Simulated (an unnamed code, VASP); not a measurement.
Ta: VASP beside the unnamed code

```
Ta
1.0
    -1.64734    1.64734    1.64734
     1.64734   -1.64734    1.64734
     1.64734    1.64734   -1.64734
Ta
1
Direct
  0.00000 0.00000 0.00000
```

Alike in both runs: functional r2SCAN; dispersion rVV10; k mesh 18 × 18 × 18; occupations gaussian, width 0.1 eV; no spin polarisation.

The unnamed code relaxed the structure, and its values are those at the end. VASP's run is a single point on that final structure, the one shown.

|  | VASP | unnamed code |
| --- | --- | --- |
| version | VASP 6.6.1 | unnamed code |
| potentials or method | VASP PAW PBE potentials, release 64 (Ta_pv) | scalar-relativistic, plane waves, PAW |
| plane-wave cutoff (eV) | 550 | 500 |
| valence electrons in the cell | 11 | 13 |

```csv
,VASP,unnamed code,unnamed code less VASP
gap on the k mesh at the Fermi level (eV),none,none,-
pressure (GPa),1.3,0.0,-1.35
```

VASP's potentials were made for PBE, not for r2SCAN. A gap of «none» marks a metal or a gap that the smearing closes. VASP's potentials hold 11 valence electrons a cell and the unnamed code's 13, so a difference there can come from the potentials and not from the codes.

Neither program's run includes spin-orbit coupling.

Cost of the runs:

|  | VASP | unnamed code |
| --- | --- | --- |
| wall time | not given | 5.5 s |
| run on | 1 core | 8 threads |
| processor | Intel Xeon 8259CL | AMD EPYC 7R43 (Zen 3) |
| launch command | `mpirun -np 1 vasp_std > vasp.out` | `dft run input.yaml --threads 8 --pin off --max-ram 24576MiB --backend cpu --events-out ev --progress --plain --runs-dir out` |

Each run was timed once on a host shared with other jobs, which can slow it. The unnamed code's time covers its whole relaxation, of 5 steps. The unnamed code was a development build. These times show the scale of the cost.
